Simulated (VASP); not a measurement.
# K2S (Fm-3m) in VASP: notebook, part 2 of 2

VASP 6.6.1. Earlier steps stand in the parts before.

### 3 Single point, HF

POSCAR reads:

```
K2S
1.0
    0.0000000000      3.7027187156      3.7027187156
    3.7027187156      0.0000000000      3.7027187156
    3.7027187156      3.7027187156      0.0000000000
K S
2 1
Direct
    0.2500000000      0.2500000000      0.2500000000
    0.7500000000      0.7500000000      0.7500000000
    0.0000000000      0.0000000000      0.0000000000
```

INCAR.step1 reads:

```
  ALGO = Normal
  EDIFF = 1E-5
  ENCUT = 400
  GGA = PE
  GGA_COMPAT = F
  ISIF = 2
  ISMEAR = 0
  LASPH = T
  LCHARG = F
  LREAL = F
  LWAVE = T
  NBANDS = 19
  NELM = 120
  PREC = Accurate
  SIGMA = 0.01
```

INCAR.step2 reads:

```
  AEXX = 1.0
  AGGAC = 0.0
  ALDAC = 0.0
  ALGO = Normal
  EDIFF = 1E-6
  ENCUT = 400
  GGA = PE
  GGA_COMPAT = F
  ISIF = 2
  ISMEAR = 0
  ISTART = 1
  LASPH = T
  LCHARG = F
  LHFCALC = T
  LREAL = F
  LWAVE = F
  NBANDS = 19
  NELM = 120
  PREC = Accurate
  PRECFOCK = Normal
  SIGMA = 0.01
```

KPOINTS reads:

```
k-points
0
Gamma
  4 4 4
```

Potentials or basis: VASP PAW PBE potentials, release 64 (K_sv, S).

On the command line:

```sh
$ cat potpaw_PBE.64/K_sv/POTCAR potpaw_PBE.64/S/POTCAR > POTCAR
$ cp INCAR.step1 INCAR
$ mpirun -np 1 vasp_std > vasp.out
$ cp INCAR.step2 INCAR
$ mpirun -np 1 vasp_std > vasp.out
```

OUTCAR:

```text
AEXX = 1.0
   EDIFF = 1E-6
   ENCUT = 400
   GGA = PE
   ISIF = 2
   ISMEAR = 0
   ISTART = 1
   LASPH = T
   LHFCALC = T
   LREAL = F
   NELM = 120
   PREC = Accurate
   PRECFOCK = Normal

 ion  position               nearest neighbor table
   1  0.250  0.250  0.250-   3 3.21   3 3.21   3 3.21   3 3.21   2 3.70   2 3.70   2 3.70   2 3.70
                             2 3.70   2 3.70
   2  0.750  0.750  0.750-   3 3.21   3 3.21   3 3.21   3 3.21   1 3.70   1 3.70   1 3.70   1 3.70
[... 364 lines left out ...]

  FORCE on cell =-STRESS in cart. coord.  units (eV):
  Direction    XX          YY          ZZ          XY          YZ          ZX
  --------------------------------------------------------------------------------------
  -------------------------------------------------------------------------------------
  Total        1.2840920      1.2840920      1.2840920      0.0000000      0.0000000     -0.0000000
  in kB       20.2635050     20.2635050     20.2635050      0.0000000      0.0000000     -0.0000000
  external PRESSURE =      20.2635050 kB  Pullay stress =       0.0000000 kB

 VOLUME and BASIS-vectors are now :
 -----------------------------------------------------------------------------
  energy-cutoff  :      400.00
  volume of cell :      101.53
      direct lattice vectors                 reciprocal lattice vectors
     0.000000000  3.702718716  3.702718716    -0.135035912  0.135035912  0.135035912
     3.702718716  0.000000000  3.702718716     0.135035912 -0.135035912  0.135035912
     3.702718716  3.702718716  0.000000000     0.135035912  0.135035912 -0.135035912

 POSITION                                       TOTAL-FORCE (eV/Angst)
 -----------------------------------------------------------------------------------
      1.85136      1.85136      1.85136         0.000000      0.000000      0.000000
      5.55408      5.55408      5.55408        -0.000000     -0.000000     -0.000000
      0.00000      0.00000      0.00000        -0.000000     -0.000000     -0.000000
 -----------------------------------------------------------------------------------
    total drift:                               -0.000001     -0.000000     -0.000001

  FREE ENERGIE OF THE ION-ELECTRON SYSTEM (eV)
  ---------------------------------------------------
  free  energy   TOTEN  =       -16.9808934384 eV

  energy  without entropy=      -16.9808934384  energy(sigma->0) =      -16.98089344
```

OUTCAR.step1:

```text
EDIFF = 1E-5
   ENCUT = 400
   GGA = PE
   ISIF = 2
[... 386 lines left out ...]
      1.85136      1.85136      1.85136        -0.000000     -0.000000     -0.000000
      5.55408      5.55408      5.55408         0.000000      0.000000      0.000000
      0.00000      0.00000      0.00000         0.000000      0.000000      0.000000
 -----------------------------------------------------------------------------------
    total drift:                                0.000000      0.000000      0.000000

  FREE ENERGIE OF THE ION-ELECTRON SYSTEM (eV)
  ---------------------------------------------------
  free  energy   TOTEN  =        -9.4163504331 eV

  energy  without entropy=       -9.4163504331  energy(sigma->0) =       -9.41635043
```

Run time: 31 min. Hardware: 1 thread of Oxide Virtual Turin-like, shared host; peak memory 0.18 GiB.

What came out:

```yaml
Free_energy: -16.9809 eV
Pressure: 2.0 GPa
Band_gap_on_the_k_mesh: 9.03 eV (least direct gap 9.20 eV)
```

Caveat: the PAW data sets were made with another functional, which shifts forces and pressure a little. A k mesh can miss the band edges.

### 4 Single point, HSE06

This run uses another cell than the first one, of 34.07 Å³/atom.

POSCAR reads:

```
K2S
1.0
    0.0000000000      3.7110723954      3.7110723954
    3.7110723954      0.0000000000      3.7110723954
    3.7110723954      3.7110723954      0.0000000000
K S
2 1
Direct
    0.2500000000      0.2500000000      0.2500000000
    0.7500000000      0.7500000000      0.7500000000
    0.0000000000      0.0000000000      0.0000000000
```

INCAR.step1 reads:

```
SYSTEM = K2S
ALGO = Normal
EDIFF = 1E-5
ENCUT = 400
GGA = PE
GGA_COMPAT = .FALSE.
ISIF = 2
ISMEAR = -1
LASPH = .TRUE.
LCHARG = .FALSE.
LREAL = .FALSE.
LWAVE = .TRUE.
NBANDS = 19
NELM = 120
PREC = Accurate
SIGMA = 0.02
```

INCAR.step2 reads:

```
SYSTEM = K2S
ALGO = Normal
EDIFF = 1E-6
ENCUT = 400
GGA = PE
GGA_COMPAT = .FALSE.
HFSCREEN = 0.2079
ISIF = 2
ISMEAR = -1
ISTART = 1
LASPH = .TRUE.
LCHARG = .FALSE.
LHFCALC = .TRUE.
LREAL = .FALSE.
LWAVE = .FALSE.
NBANDS = 19
NELM = 120
PREC = Accurate
PRECFOCK = Normal
SIGMA = 0.02
```

KPOINTS reads:

```
k-points
0
G
  4 4 4
  0 0 0
```

On the command line:

```sh
$ cat potpaw_PBE.64/K_sv/POTCAR potpaw_PBE.64/S/POTCAR > POTCAR
$ cp INCAR.step1 INCAR
$ mpirun -np 1 vasp_std > vasp.out
$ cp INCAR.step2 INCAR
$ mpirun -np 1 vasp_std > vasp.out
```

Wall time 19 min (1 thread of Oxide Virtual Turin-like, shared host); peak memory 0.29 GiB.

The run converged. Its results:

```
Free energy            : -10.8462 eV
Pressure               : 0.1 GPa
Band gap on the k mesh : 3.29 eV (least direct gap 3.46 eV)
```

Levels at points of the mesh, in eV from the valence-band top:
```csv
k point,band 9,band 10,band 11,band 12,band 13,band 14,band 15,band 16
"(0.00, 0.00, 0.00)",-10.60,-0.18,-0.18,-0.18,3.29,6.69,6.69,8.73
"(0.50, 0.00, 0.00)",-10.38,-0.63,-0.06,-0.06,5.70,6.04,6.94,6.94
"(0.50, 0.50, 0.00)",-10.32,-0.76,0.00,0.00,4.43,6.44,7.78,7.99
```

Caveat: the PAW data sets were made with another functional, which shifts forces and pressure a little. A k mesh can miss the band edges.

### 5 Summary

| level | cell | smearing | share of exact exchange | screening parameter | gap on the mesh (eV) | pressure (GPa) |
| --- | --- | --- | --- | --- | --- | --- |
| PBE0 | a = 5.236 Å, angles 60.0°, 3 atoms | gaussian 0.01 eV | 0.25 | - | 4.02 | 0.1 |
| HF | a = 5.236 Å, angles 60.0°, 3 atoms | gaussian 0.01 eV | 1 | - | 9.03 | 2.0 |
| HSE06 | a = 5.248 Å, angles 60.0°, 3 atoms | fermi-dirac 0.02 eV | 0.25 | 0.2079 1/Å | 3.29 | 0.1 |

Alike in all rows: task single point; potentials or basis VASP PAW PBE potentials, release 64 (K_sv, S); no spin polarisation; k mesh 4 × 4 × 4; cutoff (eV) 400.

Caveats: the PAW data sets were made with another functional, which shifts forces and pressure a little.

Absolute energies hang on the potentials; compare differences alone.
